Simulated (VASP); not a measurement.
Here is a VASP 6.6.1 calculation.

Contents of INCAR:

```
SYSTEM = Pt
  PREC = Accurate
  ENCUT = 500
  EDIFF = 1E-6
  ISMEAR = 0
  SIGMA = 0.15
  LREAL = .FALSE.
  LASPH = .TRUE.
  NELM = 120
  ALGO = Normal
  ISIF = 2
  LWAVE = .FALSE.
  LCHARG = .FALSE.
  GGA = PE
  NBANDS = 17
  GGA_COMPAT = .FALSE.
```

KPOINTS

```
regular mesh
0
G
  24 24 24
  0 0 0
```

The input POSCAR:

```
Pt
1.0
    0.0000000000     -1.9850550544     -1.9850550544
   -1.9850550544      0.0000000000     -1.9850550544
    1.9850550544      1.9850550544     -3.9701101089
Pt
2
Direct
    0.5185094847      0.5185094847      0.5000000000
   -0.0185094847     -0.0185094847      0.0000000000
```

Potentials or basis: VASP PAW PBE potentials, release 64 (Pt).

The run is started by

```console
$ cat potpaw_PBE.64/Pt/POTCAR > POTCAR
$ mpirun -np 1 vasp_std > vasp.out
```

Question: What does it give for the pressure?

Answer: 0.4 GPa.

Question: What does it give for the largest force?

Answer: 0.449 eV/Å.

Question: Predict the band gap on the k mesh.

Answer: Zero (bands 10 and 11 overlap by 1.65 eV).

Stress tensor (GPa, compression positive):
```
 0.79  1.36 -0.70
 1.36  0.79 -0.70
-0.70 -0.70 -0.32
```

Caveat: the cell differs from its parent crystal (atoms displaced along a vibrational mode); spin-orbit coupling is left out, which moves the levels of the heavy elements.

The PBE single point behind this (2 atoms in its input) took 21 min (wall time) on one MPI rank of virtual AMD Turin. The host was shared with other jobs, which can slow a run.
